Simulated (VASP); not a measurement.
# InP (Fmmm) in VASP: notebook

Runs on InP. Level: PBE. Tasks: single point.

Everything below comes from runs of VASP 6.6.1. Logs are shortened: lines on timing, memory, paths and dates and some standing lists are left out, and cuts for length are marked.

### Step 1. The cell of the first run

The structure is orthorhombic, space group Fmmm (No. 69). The conventional cell has a = 5.356 Å, b = 5.503 Å, c = 5.762 Å, α = 90.00°, β = 90.00°, γ = 90.00°. Within 3.5 Å of In (site symmetry mmm) lie 6 P at 2.68 to 2.88 Å. Within 3.5 Å of P (site symmetry mmm) lie 6 In at 2.68 to 2.88 Å.

### Step 2. Single point, PBE

File INCAR:

```
PREC = Accurate ; ENCUT = 520
EDIFF = 1E-6 ; ISMEAR = 0
SIGMA = 0.15 ; LREAL = F
LASPH = T ; NELM = 100
ALGO = Normal ; ISIF = 2
LWAVE = F ; LCHARG = F
GGA = PE ; NBANDS = 16
```

File KPOINTS:

```
Automatic mesh
0
Gamma
  18 18 18
```

File POSCAR:

```
InP
1.0
    0.0000000000      2.7516003398      2.8809668312
    2.6779140728      0.0000000000      2.8809668312
    2.6779140728      2.7516003398      0.0000000000
In P
1 1
Direct
    0.0000000000      0.0000000000      0.0000000000
    0.5000000000      0.5000000000      0.5000000000
```

Potentials or basis: VASP PAW PBE potentials, release 64 (In_d, P).

On the command line:

```console
$ cat potpaw_PBE.64/In_d/POTCAR potpaw_PBE.64/P/POTCAR > POTCAR
$ mpirun -np 1 vasp_std > vasp.out
```

OUTCAR:

```text
PREC = Accurate
   ENCUT = 520
   EDIFF = 1E-6
   ISMEAR = 0
   LREAL = F
   LASPH = T
   NELM = 100
   ISIF = 2
   GGA = PE

 ion  position               nearest neighbor table
   1  0.000  0.000  0.000-   2 2.68   2 2.68   2 2.75   2 2.75   2 2.88   2 2.88
   2  0.500  0.500  0.500-   1 2.68   1 2.68   1 2.75   1 2.75   1 2.88   1 2.88

  LATTYP: Found a face centered orthorhombic cell.
 ALAT       =     5.3558281456
 B/A-ratio  =     1.0275162925
 C/A-ratio  =     1.0758249716

  Lattice vectors:

 A1 = (   0.0000000000,   2.7516003398,   2.8809668312)
 A2 = (   2.6779140728,   0.0000000000,   2.8809668312)
 A3 = (   2.6779140728,   2.7516003398,   0.0000000000)

Analysis of symmetry for initial positions (statically):
=====================================================================
 Subroutine PRICEL returns:
 Original cell was already a primitive cell.

 Routine SETGRP: Setting up the symmetry group for a
 face centered orthorhombic supercell.

 Subroutine GETGRP returns: Found  8 space group operations
 (whereof  8 operations were pure point group operations)
 out of a pool of  8 trial point group operations.

The static configuration has the point symmetry D_2h.

Analysis of symmetry for dynamics (positions and initial velocities):
=====================================================================
 Subroutine PRICEL returns:
 Original cell was already a primitive cell.

 Routine SETGRP: Setting up the symmetry group for a
 face centered orthorhombic supercell.

 Subroutine GETGRP returns: Found  8 space group operations
 (whereof  8 operations were pure point group operations)
 out of a pool of  8 trial point group operations.

The dynamic configuration has the point symmetry D_2h.

 Subroutine INISYM returns: Found  8 space group operations
 (whereof  8 operations are pure point group operations),
 and found     1 'primitive' translations

----------------------------------------------------------------------------------------

                                     Primitive cell

  volume of cell :      42.4571

  direct lattice vectors                    reciprocal lattice vectors
     0.000000000  2.751600340  2.880966831    -0.186712488  0.181712436  0.173552849
     2.677914073  0.000000000  2.880966831     0.186712488 -0.181712436  0.173552849
     2.677914073  2.751600340  0.000000000     0.186712488  0.181712436 -0.173552849

  length of vectors
     3.983876794  3.933343827  3.839600007     0.313051999  0.313051999  0.313051999

  position of ions in fractional coordinates (direct lattice)
     0.000000000  0.000000000  0.000000000
     0.500000000  0.500000000  0.500000000

  ion indices of the primitive-cell ions
   primitive index   ion index
                 1           1
                 2           2

----------------------------------------------------------------------------------------

 KPOINTS: Automatic mesh

Automatic generation of k-mesh.
 Grid dimensions read from file:
 generate k-points for:   18   18   18

 Generating k-lattice:

  Cartesian coordinates                     Fractional coordinates (reciprocal lattice)
    -0.010372916  0.010095135  0.009641825     0.055555556 -0.000000000 -0.000000000
     0.010372916 -0.010095135  0.009641825     0.000000000  0.055555556  0.000000000
     0.010372916  0.010095135 -0.009641825     0.000000000  0.000000000  0.055555556

  Length of vectors
     0.017391778  0.017391778  0.017391778

  Shift w.r.t. Gamma in fractional coordinates (k-lattice)
     0.000000000  0.000000000  0.000000000

 Subroutine IBZKPT returns following result:
 ===========================================

 Found    865 irreducible k-points:

 Following reciprocal coordinates:
            Coordinates               Weight
  0.000000  0.000000  0.000000      1.000000
  0.055556  0.000000 -0.000000      8.000000
  0.111111  0.000000 -0.000000      8.000000
  0.166667  0.000000 -0.000000      8.000000
  0.222222  0.000000 -0.000000      8.000000
  0.277778  0.000000 -0.000000      8.000000
[... 16 lines left out ...]
 -0.277778  0.055556  0.000000      8.000000
 -0.222222  0.055556  0.000000      8.000000
 [... further k-points ...]
   k-points           NKPTS =    865   k-points in BZ     NKDIM =    865   number of bands    NBANDS=     16
   number of dos      NEDOS =    301   number of ions     NIONS =      2
   total plane-waves  NPLWV =  27000
   dimension x,y,z NGX =    30 NGY =   30 NGZ =   30
   dimension x,y,z NGXF=    60 NGYF=   60 NGZF=   60
   ions per type =               1   1
   NGX,Y,Z   is equivalent  to a cutoff of  12.52, 12.68, 12.99 a.u.
   NGXF,Y,Z  is equivalent  to a cutoff of  25.04, 25.36, 25.98 a.u.
 SYSTEM =  unknown system
   PREC   = accura    normal or accurate (medium, high low for compatibility)
   ISTART =      0    job   : 0-new  1-cont  2-samecut
   ICHARG =      2    charge: 1-file 2-atom 10-const
   ISPIN  =      1    spin polarized calculation?
   LNONCOLLINEAR =      F non collinear calculations
   LSORBIT =      F    spin-orbit coupling
   LASPH  =      T    aspherical Exc in radial PAW
   ENCUT  =  520.0 eV  38.22 Ry    6.18 a.u.   7.41  7.31  7.14*2*pi/ulx,y,z
   NELM   =    100;   NELMIN=  2; NELMDL= -5     # of ELM steps
   EDIFF  = 0.1E-05   stopping-criterion for ELM
   LREAL  =      F    real-space projection
   EDIFFG = 0.1E-04   stopping-criterion for IOM
   NSW    =      0    number of steps for IOM
   IBRION =     -1    ionic relax: 0-MD 1-quasi-New 2-CG
   NFREE  =      0    steps in history (QN), initial steepest desc. (CG)
   ISIF   =      2    stress and relaxation
   ISYM   =      2    0-nonsym 1-usesym 2-fastsym
   POTIM  = 0.5000    time-step for ionic-motion
   TEBEG  =    0.0;   TEEND  =   0.0 temperature during run
   PSTRESS=    0.0 pullay stress
   NELECT =      18.0000    total number of electrons
   NUPDOWN=      -1.0000    fix difference up-down
   EMIN   =  10.00;   EMAX   =-10.00  energy-range for DOS
   EFERMI =   0.00;   METHOD = LEGACY
   ISMEAR =     0;   SIGMA  =   0.15  broadening in eV -4-tet -1-fermi 0-gaus
   EFERMI_NEDOS =   21; number of points for ismear=-14 and -15
   IALGO  =     38    algorithm
   IMIX   =      4    mixing-type and parameters
     AMIX     =   0.40;   BMIX     =  1.00
     AMIX_MAG =   1.60;   BMIX_MAG =  1.00
  volume/ion in A,a.u.               =      21.23       143.26
  Fermi-wavevector in a.u.,A,eV,Ry     =   1.229841  2.324062 20.578928  1.512509
  Thomas-Fermi vector in A             =   2.364713
   LORBIT       =      0    0 simple, 1 ext, 2 COOP (PROOUT), +10 PAW based schemes
   GGA     = PE    functional components
   LHFCALC =     F    Hartree Fock is set to
   AEXX    =    0.0000 exact exchange contribution
   IVDW    =     0    specifies the selected vdW correction
   LEPSILON=     F    determine dielectric tensor
   LRPA    =     F    only Hartree local field effects (RPA)
 non-spin polarized calculation
 Gauss-broadening in eV      SIGMA  =   0.15
  energy-cutoff  :      520.00
  volume of cell :       42.46
 maximum number of plane-waves:      1160
 NGX is ok and might be reduce to    30

 number of electron      18.0000007 magnetization

 Free energy of the ion-electron system (eV)
  ---------------------------------------------------
  ext. energy  EPLUGINS =         0.00000000
  ---------------------------------------------------
  free energy    TOTEN  =        -7.88394183 eV

  energy without entropy =       -7.87033654  energy(sigma->0) =       -7.87713918

 E-fermi :   7.0433     XC(G=0): -10.3909

 val. band max:        7.0410528048   @ k =  -0.4444   0.1111   0.0000
 cond. band min:       7.0439252481   @ k =   0.5000   0.0556   0.3333
 fundamental gap:      0.0028724433
 Fermi energy:         7.0433156380

 k-point     1 :       0.0000    0.0000    0.0000
  band No.  band energies     occupation
      1      -7.2157      2.00000
      2      -7.1928      2.00000
      3      -7.1927      2.00000
      4      -7.1690      2.00000
      5      -7.1549      2.00000
      6      -4.9751      2.00000
[... 8 lines left out ...]
     15      15.6964      0.00000
     16      16.2668      0.00000

 k-point     2 :       0.0556    0.0000   -0.0000
  band No.  band energies     occupation
      1      -7.2165      2.00000
      2      -7.1942      2.00000
      3      -7.1907      2.00000
      4      -7.1679      2.00000
      5      -7.1541      2.00000
      6      -4.9372      2.00000
[... 8 lines left out ...]
     15      15.3850      0.00000
     16      16.1446      0.00000

 k-point     3 :       0.1111    0.0000   -0.0000
  band No.  band energies     occupation
      1      -7.2196      2.00000
      2      -7.1992      2.00000
      3      -7.1845      2.00000
      4      -7.1645      2.00000
      5      -7.1510      2.00000
      6      -4.8240      2.00000
[... 8 lines left out ...]
     15      15.0155      0.00000
     16      15.7845      0.00000

 k-point     4 :       0.1667    0.0000   -0.0000
  band No.  band energies     occupation
      1      -7.2259      2.00000
      2      -7.2070      2.00000
      3      -7.1778      2.00000
      4      -7.1571      2.00000
      5      -7.1445      2.00000
      6      -4.6373      2.00000
[... 8 lines left out ...]
     15      15.1256      0.00000
     16      15.5745      0.00000
[... 324 lines left out ...]
 k-point    22 :      -0.3333    0.0556   -0.0000
  band No.  band energies     occupation
      1      -7.2620      2.00000
      2      -7.2361      2.00000
      3      -7.1783      2.00000
      4      -7.1111      2.00000
      5      -7.0991      2.00000
      6      -3.5342      2.00000
[... 8 lines left out ...]
     15      16.5487      0.00000
     16      17.9956      0.00000

 k-point    23 :      -0.2778    0.0556    0.0000
  band No.  band energies     occupation
      1      -7.2525      2.00000
      2      -7.2268      2.00000
      3      -7.1760      2.00000
      4      -7.1222      2.00000
      5      -7.1133      2.00000
      6      -3.9019      2.00000
[... 8 lines left out ...]
     15      15.9230      0.00000
     16      17.2138      0.00000

 k-point    24 :      -0.2222    0.0556    0.0000
  band No.  band energies     occupation
      1      -7.2415      2.00000
      2      -7.2174      2.00000
      3      -7.1736      2.00000
      4      -7.1337      2.00000
      5      -7.1303      2.00000
      6      -4.2382      2.00000
[... 8 lines left out ...]
     15      15.4272      0.00000
     16      16.5013      0.00000

 [... further k-points ...]
[... 5 lines left out ...]
  --------------------------------------------------------------------------------------
  -------------------------------------------------------------------------------------
  Total        1.1595280      0.1801577     -0.8376207     -0.0000000      0.0000000      0.0000000
  in kB       43.7564007      6.7984996    -31.6087794     -0.0000000      0.0000000      0.0000000
  external PRESSURE =       6.3153736 kB  Pullay stress =       0.0000000 kB

 VOLUME and BASIS-vectors are now :
 -----------------------------------------------------------------------------
  energy-cutoff  :      520.00
  volume of cell :       42.46
      direct lattice vectors                 reciprocal lattice vectors
     0.000000000  2.751600340  2.880966831    -0.186712488  0.181712436  0.173552849
     2.677914073  0.000000000  2.880966831     0.186712488 -0.181712436  0.173552849
     2.677914073  2.751600340  0.000000000     0.186712488  0.181712436 -0.173552849

 POSITION                                       TOTAL-FORCE (eV/Angst)
 -----------------------------------------------------------------------------------
      0.00000      0.00000      0.00000         0.000000     -0.000000      0.000000
      2.67791      2.75160      2.88097         0.000000      0.000000      0.000000
 -----------------------------------------------------------------------------------
    total drift:                               -0.000000      0.000000      0.000000

  FREE ENERGIE OF THE ION-ELECTRON SYSTEM (eV)
  ---------------------------------------------------
  free  energy   TOTEN  =        -7.8839418289 eV

  energy  without entropy=       -7.8703365353  energy(sigma->0) =       -7.87713918
```

It took 12 min on 1 thread of Intel Xeon Platinum 8259CL at 2.50GHz (Skylake/Cascade Lake), shared host; peak memory 0.64 GiB.

What came out:

```
Free energy            : -7.8839 eV
Pressure               : 0.6 GPa
Band gap on the k mesh : zero (bands 9 and 10 overlap by 2.60 eV)
```

Levels at points of the mesh, in eV from the Fermi level:
```
           k point  band 5  band 6  band 7  band 8  band 9  band 10  band 11  band 12  band 13  band 14
(0.00, 0.00, 0.00)  -14.20  -12.02   -0.61   -0.34    0.04     0.55     6.83     7.17     7.36     7.36
(0.50, 0.00, 0.00)  -14.13   -9.96   -6.66   -0.03    0.28     2.33     3.28     3.74     5.28    11.04
(0.50, 0.50, 0.00)  -14.10   -9.23   -4.94   -2.34   -2.06    -2.02     4.02     9.68     9.77    10.51
(0.50, 0.00, 0.50)  -14.09   -8.78   -4.97   -2.78   -2.55    -1.93     3.84     8.76    10.17    10.93
(0.00, 0.50, 0.50)  -14.09   -8.54   -4.96   -2.80   -2.75    -2.21     3.70     9.03    10.38    10.39
```

Caveat: the cell differs from its parent crystal (strain +e along x and -e along y -0.0133, strain +e along z and -e/2 along x and y +0.0400); the stress differs along the axes, from -3 to 4 GPa; spin-orbit coupling is left out, which moves the levels of the heavy elements.

### Step 3. Single point, PBE

File INCAR:

```
PREC     = Accurate       # precision mode
ENCUT    = 520            # plane-wave cutoff, eV
EDIFF    = 1E-6           # SCF threshold, eV
ISMEAR   = 0              # smearing method
SIGMA    = 0.15           # smearing width, eV
LREAL    = F              # projectors in reciprocal space
LASPH    = T              # aspherical terms in the spheres
NELM     = 100            # most SCF steps
ALGO     = Normal         # electronic algorithm
ISIF     = 2              # what is computed and relaxed
LWAVE    = F              # write WAVECAR
LCHARG   = F              # write CHGCAR
GGA      = PE             # functional
NBANDS   = 16             # bands
```

File KPOINTS:

```
regular mesh
0
Gamma
  18 18 18
```

File POSCAR:

```
InP
1.0
    0.0000000000      2.7700219066      2.8441236977
    2.6963356396      0.0000000000      2.8441236977
    2.6963356396      2.7700219066      0.0000000000
In P
1 1
Direct
    0.0000000000      0.0000000000      0.0000000000
    0.5000000000      0.5000000000      0.5000000000
```

Potentials or basis: VASP PAW PBE potentials, release 64 (In_d, P).

On the command line:

```console
$ cat potpaw_PBE.64/In_d/POTCAR potpaw_PBE.64/P/POTCAR > POTCAR
$ mpirun -np 1 vasp_std > vasp.out
```

Wall time 10 min (1 thread of Intel Xeon Platinum 8259CL at 2.50GHz (Skylake/Cascade Lake), shared host); peak memory 0.64 GiB.

Results (log left out):

```
Free energy            : -7.9009 eV
Pressure               : 0.3 GPa
Band gap on the k mesh : zero (bands 9 and 10 overlap by 2.64 eV)
```

Stress tensor (GPa, compression positive):
```
 3.36  0.00  0.00
 0.00 -0.09  0.00
 0.00  0.00 -2.35
```

Levels at points of the mesh, in eV from the Fermi level:
| k point | band 5 | band 6 | band 7 | band 8 | band 9 | band 10 | band 11 | band 12 | band 13 | band 14 |
| --- | --- | --- | --- | --- | --- | --- | --- | --- | --- | --- |
| (0.00, 0.00, 0.00) | -14.19 | -12.01 | -0.55 | -0.28 | -0.06 | 0.53 | 6.92 | 7.11 | 7.30 | 7.70 |
| (0.50, 0.00, 0.00) | -14.12 | -9.95 | -6.64 | 0.02 | 0.24 | 2.40 | 3.26 | 3.66 | 5.24 | 11.08 |
| (0.50, 0.50, 0.00) | -14.09 | -9.10 | -4.94 | -2.39 | -2.22 | -2.07 | 3.97 | 9.60 | 9.90 | 10.42 |
| (0.50, 0.00, 0.50) | -14.08 | -8.84 | -4.95 | -2.64 | -2.49 | -2.02 | 3.86 | 9.07 | 10.13 | 10.67 |
| (0.00, 0.50, 0.50) | -14.09 | -8.60 | -4.95 | -2.75 | -2.60 | -2.29 | 3.73 | 9.34 | 10.12 | 10.36 |

Caveat: the cell differs from its parent crystal (strain +e along x and -e along y -0.0133, strain +e along z and -e/2 along x and y +0.0267); the stress differs along the axes, from -2 to 3 GPa; spin-orbit coupling is left out, which moves the levels of the heavy elements.
